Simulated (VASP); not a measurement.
# LiCa (Pm-3m) in VASP: a series of runs

LiCa is run at these levels: PBE; tasks: relaxation of cell and atoms, single point.

Everything below comes from runs of VASP 6.6.1. Logs are shortened: lines on timing, memory, paths and dates and some standing lists are left out, and cuts for length are marked.

## 1. The cell of the first run

The structure is cubic, space group Pm-3m (No. 221). The conventional cell has a = 3.955 Å, b = 3.955 Å, c = 3.955 Å, α = 90.00°, β = 90.00°, γ = 90.00°. Li (site symmetry m-3m) has 8 Ca at 3.43 Å and 6 Li at 3.96 Å within 4.5 Å. Ca (site symmetry m-3m) has 8 Li at 3.43 Å and 6 Ca at 3.96 Å within 4.5 Å.

## 2. Relaxation of cell and atoms, PBE

Contents of INCAR:

```
SYSTEM = LiCa
PREC     = Accurate       ! precision mode
ENCUT    = 600            ! plane-wave cutoff, eV
EDIFF    = 1E-7           ! SCF threshold, eV
ISMEAR   = 0              ! smearing method
SIGMA    = 0.1            ! smearing width, eV
LREAL    = .FALSE.        ! projectors in reciprocal space
LASPH    = .TRUE.         ! aspherical terms in the spheres
NELM     = 100            ! most SCF steps
ALGO     = Normal         ! electronic algorithm
ISIF     = 3              ! what is computed and relaxed
LWAVE    = .FALSE.        ! write WAVECAR
LCHARG   = .FALSE.        ! write CHGCAR
GGA      = PE             ! functional
IBRION   = 2              ! ionic algorithm
NSW      = 100            ! ionic steps
EDIFFG   = -0.01          ! ionic threshold
```

Contents of KPOINTS:

```
regular mesh
0
G
  14 14 14
  0 0 0
```

Contents of POSCAR:

```
LiCa
1.0
    3.9551396441      0.0000000000      0.0000000000
    0.0000000000      3.9551396441      0.0000000000
    0.0000000000      0.0000000000      3.9551396441
Li Ca
1 1
Direct
    0.0000000000      0.0000000000      0.0000000000
    0.5000000000      0.5000000000      0.5000000000
```

Potentials or basis: VASP PAW PBE potentials, release 64 (Li_sv, Ca_sv).

The run is started by

```sh
> cat potpaw_PBE.64/Li_sv/POTCAR potpaw_PBE.64/Ca_sv/POTCAR > POTCAR
> mpirun -np 1 vasp_std > vasp.out
```

OUTCAR:

```text
SYSTEM = LiCa
   PREC = Accurate
   ENCUT = 600
   EDIFF = 1E-7
   ISMEAR = 0
   LREAL = .FALSE.
   LASPH = .TRUE.
   NELM = 100
   ISIF = 3
   GGA = PE
   IBRION = 2
   NSW = 100
   EDIFFG = -0.01

 ion  position               nearest neighbor table
   1  0.000  0.000  0.000-
   2  0.500  0.500  0.500-

  LATTYP: Found a simple cubic cell.
 ALAT       =     3.9551396441

  Lattice vectors:

 A1 = (   3.9551396441,   0.0000000000,   0.0000000000)
 A2 = (   0.0000000000,   3.9551396441,   0.0000000000)
 A3 = (   0.0000000000,   0.0000000000,   3.9551396441)

Analysis of symmetry for initial positions (statically):
=====================================================================
 Subroutine PRICEL returns:
 Original cell was already a primitive cell.

 Routine SETGRP: Setting up the symmetry group for a
 simple cubic supercell.

 Subroutine GETGRP returns: Found 48 space group operations
 (whereof 48 operations were pure point group operations)
 out of a pool of 48 trial point group operations.

The static configuration has the point symmetry O_h .

Analysis of symmetry for dynamics (positions and initial velocities):
=====================================================================
 Subroutine PRICEL returns:
 Original cell was already a primitive cell.

 Routine SETGRP: Setting up the symmetry group for a
 simple cubic supercell.

 Subroutine GETGRP returns: Found 48 space group operations
 (whereof 48 operations were pure point group operations)
 out of a pool of 48 trial point group operations.

The dynamic configuration has the point symmetry O_h .

 Subroutine INISYM returns: Found 48 space group operations
 (whereof 48 operations are pure point group operations),
 and found     1 'primitive' translations

----------------------------------------------------------------------------------------

                                     Primitive cell

  volume of cell :      61.8708

  direct lattice vectors                    reciprocal lattice vectors
     3.955139644  0.000000000  0.000000000     0.252835573  0.000000000  0.000000000
     0.000000000  3.955139644  0.000000000     0.000000000  0.252835573  0.000000000
     0.000000000  0.000000000  3.955139644     0.000000000  0.000000000  0.252835573

  length of vectors
[... 91 lines left out ...]
   TEBEG  =    0.0;   TEEND  =   0.0 temperature during run
   PSTRESS=    0.0 pullay stress
   NELECT =      13.0000    total number of electrons
   NUPDOWN=      -1.0000    fix difference up-down
   EMIN   =  10.00;   EMAX   =-10.00  energy-range for DOS
   EFERMI =   0.00;   METHOD = LEGACY
   ISMEAR =     0;   SIGMA  =   0.10  broadening in eV -4-tet -1-fermi 0-gaus
   EFERMI_NEDOS =   21; number of points for ismear=-14 and -15
   IALGO  =     38    algorithm
   IMIX   =      4    mixing-type and parameters
     AMIX     =   0.40;   BMIX     =  1.00
     AMIX_MAG =   1.60;   BMIX_MAG =  1.00
  volume/ion in A,a.u.               =      30.94       208.76
  Fermi-wavevector in a.u.,A,eV,Ry     =   0.973257  1.839189 12.887831  0.947229
  Thomas-Fermi vector in A             =   2.103622
   LORBIT       =      0    0 simple, 1 ext, 2 COOP (PROOUT), +10 PAW based schemes
   GGA     = PE    functional components
   LHFCALC =     F    Hartree Fock is set to
   AEXX    =    0.0000 exact exchange contribution
   IVDW    =     0    specifies the selected vdW correction
   LEPSILON=     F    determine dielectric tensor
   LRPA    =     F    only Hartree local field effects (RPA)
 conjugate gradient relaxation of ions
 non-spin polarized calculation
 Gauss-broadening in eV      SIGMA  =   0.10
  energy-cutoff  :      600.00
  volume of cell :       61.87
 maximum number of plane-waves:      2103
 NGX is ok and might be reduce to    32

--------------------------------------- Ionic step        1  -------------------------------------------

 number of electron      13.0000007 magnetization

 Free energy of the ion-electron system (eV)
  ---------------------------------------------------
  ext. energy  EPLUGINS =         0.00000000
  ---------------------------------------------------
  free energy    TOTEN  =        -3.81684019 eV

  energy without entropy =       -3.80856645  energy(sigma->0) =       -3.81270332

------------------------ aborting loop because EDIFF is reached ----------------------------------------

  FORCE on cell =-STRESS in cart. coord.  units (eV):
  Direction    XX          YY          ZZ          XY          YZ          ZX
  --------------------------------------------------------------------------------------
  -------------------------------------------------------------------------------------
  Total        0.0943771      0.0943771      0.0943771      0.0000000     -0.0000000      0.0000000
  in kB        2.4439464      2.4439464      2.4439464      0.0000000     -0.0000000      0.0000000
  external PRESSURE =       2.4439464 kB  Pullay stress =       0.0000000 kB
[... 59 lines left out ...]
--------------------------------------- Ionic step        3  -------------------------------------------

 number of electron      13.0000008 magnetization

 Free energy of the ion-electron system (eV)
  ---------------------------------------------------
  ext. energy  EPLUGINS =         0.00000000
  ---------------------------------------------------
  free energy    TOTEN  =        -3.81752160 eV

  energy without entropy =       -3.80933339  energy(sigma->0) =       -3.81342750

 E-fermi :   1.5099     XC(G=0):  -7.4990

 val. band max:        1.4962741228   @ k =   0.5000   0.5000   0.3571
 cond. band min:       1.5342090650   @ k =   0.5000   0.4286   0.2857
 fundamental gap:      0.0379349422
 Fermi energy:         1.5099006719

 k-point     1 :       0.0000    0.0000    0.0000
  band No.  band energies     occupation
      1     -45.0010      2.00000
      2     -40.5284      2.00000
      3     -21.4848      2.00000
      4     -21.4848      2.00000
      5     -21.4848      2.00000
      6      -2.3558      2.00000
      7       2.6002      0.00000
      8       2.6002      0.00000
      9       5.0721      0.00000
     10       5.0721      0.00000
[... 287 lines left out ...]
 k-point    24 :       0.3571    0.2143    0.0000
  band No.  band energies     occupation
      1     -45.0006      2.00000
      2     -40.5241      2.00000
      3     -21.5329      2.00000
      4     -21.5043      2.00000
      5     -21.4785      2.00000
      6      -0.7853      2.00000
      7       1.3474      1.97842
      8       2.6841      0.00000
      9       3.5159      0.00000
     10       4.0899      0.00000

 [... further k-points ...]
[... 5 lines left out ...]
  --------------------------------------------------------------------------------------
  -------------------------------------------------------------------------------------
  Total       -0.0023623     -0.0023623     -0.0023623      0.0000000     -0.0000000      0.0000000
  in kB       -0.0602732     -0.0602732     -0.0602732      0.0000000     -0.0000000      0.0000000
  external PRESSURE =      -0.0602732 kB  Pullay stress =       0.0000000 kB
[... 17 lines left out ...]
  FREE ENERGIE OF THE ION-ELECTRON SYSTEM (eV)
  ---------------------------------------------------
  free  energy   TOTEN  =        -3.8175216029 eV

  energy  without entropy=       -3.8093333872  energy(sigma->0) =       -3.81342750

 reached required accuracy - stopping structural energy minimisation
```

OSZICAR:

```text
N       E                     dE             d eps       ncg     rms          rms(c)
DAV:   1     0.848495216668E+02    0.84850E+02   -0.60500E+03  2400   0.124E+03
DAV:   2     0.788768921000E+00   -0.84061E+02   -0.83322E+02  2512   0.288E+02
DAV:   3    -0.365343459850E+01   -0.44422E+01   -0.44075E+01  4508   0.562E+01
[... 30 lines left out ...]
DAV:   7    -0.381752215834E+01   -0.48471E-06   -0.25529E-06  3640   0.113E-02    0.190E-03
DAV:   8    -0.381752138772E+01    0.77062E-06   -0.60242E-07  3216   0.714E-03    0.126E-03
DAV:   9    -0.381752149218E+01   -0.10446E-06   -0.44702E-08  1488   0.230E-03    0.553E-04
DAV:  10    -0.381752160296E+01   -0.11078E-06   -0.14738E-08  1364   0.154E-03    0.703E-05
DAV:  11    -0.381752160289E+01    0.64119E-10   -0.42978E-09  1320   0.660E-04
   3 F= -.38175216E+01 E0= -.38134275E+01  d E =-.681413E-03
```

Run time: 71 s. Hardware: 1 thread of Intel Xeon 8481C, shared host; peak memory 0.26 GiB.

What came out:

* Free energy: -3.8175 eV
* Relaxed volume: 31.40 Å³/atom
* Relaxed cell: a = 3.975 Å, b = 3.975 Å, c = 3.975 Å, α = 90.00°, β = 90.00°, γ = 90.00°
* Space group after relaxing (to 0.1 Å): Pm-3m (No. 221)
* Energy gained by relaxing: 0.3 meV/atom
* Ionic steps: 3
* Pressure after relaxing: 0.0 GPa
* Band gap on the k mesh: zero (an odd number of electrons rules out a gap without spin polarisation)

Step by step:
| step | energy change (eV) | largest force (eV/Å) | pressure (GPa) | volume (Å³) |
| --- | --- | --- | --- | --- |
| 1 | 0.0000 | 0.0000 | 0.24 | 61.87 |
| 2 | -0.0005 | 0.0000 | 0.13 | 62.29 |
| 3 | -0.0007 | 0.0000 | -0.01 | 62.80 |

Final structure:
```yaml
crystal:
  lattice:
    - [3.97475, 0.00000, 0.00000]
    - [0.00000, 3.97475, 0.00000]
    - [0.00000, 0.00000, 3.97475]
  atoms:
    - { symbol: Li, position: [0.00000, 0.00000, 0.00000] }
    - { symbol: Ca, position: [0.50000, 0.50000, 0.50000] }
```

Levels at points of the mesh, in eV from the Fermi level:
| k point | band 2 | band 3 | band 4 | band 5 | band 6 | band 7 | band 8 | band 9 | band 10 |
| --- | --- | --- | --- | --- | --- | --- | --- | --- | --- |
| (0.00, 0.00, 0.00) | -42.04 | -22.99 | -22.99 | -22.99 | -3.87 | 1.09 | 1.09 | 3.56 | 3.56 |
| (0.50, 0.00, 0.00) | -42.03 | -23.06 | -22.99 | -22.99 | -2.03 | -1.26 | 1.60 | 2.28 | 2.28 |
| (0.50, 0.50, 0.00) | -42.03 | -23.05 | -23.05 | -22.98 | -0.32 | 0.18 | 0.18 | 0.55 | 2.81 |
| (0.50, 0.50, 0.50) | -42.03 | -23.04 | -23.04 | -23.04 | 0.07 | 0.07 | 0.07 | 3.23 | 3.23 |

Caveat: the cutoff is under 1.25 times the usual one of these potentials, so pressure, stress and relaxed cells hold a basis-set (Pulay) error.

## 3. Single point, PBE

This run uses another cell than the first one, of 20.71 Å³/atom.

Contents of INCAR:

```
SYSTEM = LiCa
  PREC = Accurate
  ENCUT = 520
  EDIFF = 1E-6
  ISMEAR = 0
  SIGMA = 0.1
  LREAL = .False.
  LASPH = .True.
  NELM = 60
  ALGO = Normal
  ISIF = 2
  LWAVE = .False.
  LCHARG = .True.
  GGA = PE
  LELF = .True.
  LVHAR = .True.
  NBANDS = 14
```

Contents of KPOINTS:

```
Automatic mesh
0
Gamma
  6 6 6
  0 0 0
```

Contents of POSCAR:

```
LiCa
1.0
    3.4598140007      0.0000000000      0.0000000000
    0.0000000000      3.4598140007      0.0000000000
    0.0000000000      0.0000000000      3.4598140007
Li Ca
1 1
Direct
    0.0000000000      0.0000000000      0.0000000000
    0.5000000000      0.5000000000      0.5000000000
```

Potentials or basis: VASP PAW PBE potentials, release 64 (Li_sv, Ca_sv).

The run is started by

```sh
> cat potpaw_PBE.64/Li_sv/POTCAR potpaw_PBE.64/Ca_sv/POTCAR > POTCAR
> mpirun -np 1 vasp_std > vasp.out
```

Wall time 4.6 s (1 thread of Intel Xeon 8481C, shared host); peak memory 0.16 GiB.

The run converged. Its results:

```
Free energy            : -3.1577 eV
Band gap on the k mesh : zero (an odd number of electrons rules out a gap without spin polarisation)
```

Levels at points of the mesh, in eV from the Fermi level:
```csv
k point,band 3,band 4,band 5,band 6,band 7,band 8,band 9,band 10
"(0.00, 0.00, 0.00)",-22.07,-22.07,-22.07,-4.51,0.94,0.94,4.82,4.82
"(0.50, 0.00, 0.00)",-22.34,-22.04,-22.04,-2.42,-1.00,1.73,2.74,2.74
"(0.50, 0.50, 0.00)",-22.30,-22.30,-22.02,-0.69,0.50,0.50,0.93,3.57
"(0.50, 0.50, 0.50)",-22.27,-22.27,-22.27,-0.50,-0.50,-0.50,5.09,5.09
```

Caveat: the cutoff is under 1.25 times the usual one of these potentials, so pressure, stress and relaxed cells hold a basis-set (Pulay) error.

## 4. Single point, PBE

Contents of INCAR:

```
SYSTEM = LiCa
PREC = Accurate
ENCUT = 520
EDIFF = 1E-6
ISMEAR = 0
SIGMA = 0.1
LREAL = .False.
LASPH = .True.
NELM = 60
ALGO = Fast
ISIF = 2
LWAVE = .False.
LCHARG = .False.
GGA = PE
NBANDS = 14
```

KPOINTS is that of step 3.

Contents of POSCAR:

```
LiCa
1.0
    3.9551396441      0.0000000000      0.0000000000
    0.0000000000      3.9551396441      0.0000000000
    0.0000000000      0.0000000000      3.9551396441
Li Ca
1 1
Direct
    0.0000000000      0.0000000000      0.0000000000
    0.5000000000      0.5000000000      0.5000000000
```

The run is started by

```sh
> cat potpaw_PBE.64/Li_sv/POTCAR potpaw_PBE.64/Ca_sv/POTCAR > POTCAR
> mpirun -np 1 vasp_std > vasp.out
```

Wall time 38 s (1 thread of Intel Xeon 8481C, shared host); peak memory 0.17 GiB.

The run converged. Its results:

- Free energy: -3.8120 eV
- Band gap on the k mesh: zero (an odd number of electrons rules out a gap without spin polarisation)

Levels at points of the mesh, in eV from the Fermi level:
```csv
k point,band 2,band 3,band 4,band 5,band 6,band 7,band 8,band 9,band 10,band 11
"(0.00, 0.00, 0.00)",-41.99,-22.94,-22.94,-22.94,-3.90,1.09,1.09,3.61,3.61,3.61
"(0.50, 0.00, 0.00)",-41.98,-23.01,-22.94,-22.94,-2.05,-1.27,1.61,2.30,2.30,3.72
"(0.50, 0.50, 0.00)",-41.98,-23.00,-23.00,-22.93,-0.33,0.18,0.18,0.56,2.84,2.84
"(0.50, 0.50, 0.50)",-41.97,-22.99,-22.99,-22.99,0.05,0.05,0.05,3.27,3.27,3.27
```

Caveat: the cutoff is under 1.25 times the usual one of these potentials, so pressure, stress and relaxed cells hold a basis-set (Pulay) error.

## 5. Relaxation of cell and atoms, PBE

This run uses another cell than the first one, of 20.71 Å³/atom.

Contents of INCAR:

```
SYSTEM = LiCa
PREC = Accurate
ENCUT = 600
EDIFF = 1E-6
ISMEAR = 0
SIGMA = 0.1
LREAL = .False.
LASPH = .True.
NELM = 80
ALGO = Normal
ISIF = 3
LWAVE = .False.
LCHARG = .False.
GGA = PE
IBRION = 2
NSW = 90
EDIFFG = -0.04
```

Contents of KPOINTS:

```
regular mesh
0
Gamma
  6 6 6
  0 0 0
```

Contents of POSCAR:

```
LiCa
1.0
    3.4598140007      0.0000000000      0.0000000000
    0.0000000000      3.4598140007      0.0000000000
    0.0000000000      0.0000000000      3.4598140007
Li Ca
1 1
Direct
    0.0000000000      0.0000000000      0.0000000000
    0.5000000000      0.5000000000      0.5000000000
```

The run is started by

```sh
> cat potpaw_PBE.64/Li_sv/POTCAR potpaw_PBE.64/Ca_sv/POTCAR > POTCAR
> mpirun -np 1 vasp_std > vasp.out
```

Wall time 34 s (1 thread of Intel Xeon 8481C, shared host); peak memory 0.16 GiB.

It converged, with:

| Property | Result |
| --- | --- |
| Free energy | -3.7959 eV |
| Relaxed volume | 30.66 Å³/atom |
| Relaxed cell | a = 3.943 Å, b = 3.943 Å, c = 3.943 Å, α = 90.00°, β = 90.00°, γ = 90.00° |
| Space group after relaxing (to 0.1 Å) | Pm-3m (No. 221) |
| Energy gained by relaxing | 318.8 meV/atom |
| Ionic steps | 4 |
| Pressure after relaxing | 0.0 GPa |
| Band gap on the k mesh | zero (an odd number of electrons rules out a gap without spin polarisation) |

The path:
```csv
step,energy change (eV),largest force (eV/Å),pressure (GPa),volume (Å³)
1,0.0000,0.0000,13.39,41.42
2,-0.5475,0.0000,3.62,52.68
3,-0.6332,0.0000,0.71,59.34
4,-0.6377,0.0000,0.00,61.32
```

Final structure:
```
Li Ca
1.0
     3.94332    0.00000    0.00000
     0.00000    3.94332    0.00000
     0.00000    0.00000    3.94332
Li Ca
1 1
Direct
  0.00000 0.00000 0.00000
  0.50000 0.50000 0.50000
```

Levels at points of the mesh, in eV from the Fermi level:
```tsv
k point	band 2	band 3	band 4	band 5	band 6	band 7	band 8	band 9	band 10
(0.00, 0.00, 0.00)	-41.96	-22.91	-22.91	-22.91	-3.91	1.09	1.09	3.65	3.65
(0.50, 0.00, 0.00)	-41.95	-22.98	-22.91	-22.91	-2.06	-1.26	1.62	2.32	2.32
(0.50, 0.50, 0.00)	-41.95	-22.98	-22.98	-22.90	-0.33	0.18	0.18	0.57	2.86
(0.50, 0.50, 0.50)	-41.94	-22.97	-22.97	-22.97	0.04	0.04	0.04	3.30	3.30
```

Caveat: the cutoff is under 1.25 times the usual one of these potentials, so pressure, stress and relaxed cells hold a basis-set (Pulay) error; the volume moved by over 15 % at a fixed basis, so the end points are rough.

(Continued in part 2 of 2.)

The gap in the log of VASP goes by the Fermi energy; the results here count the filled bands.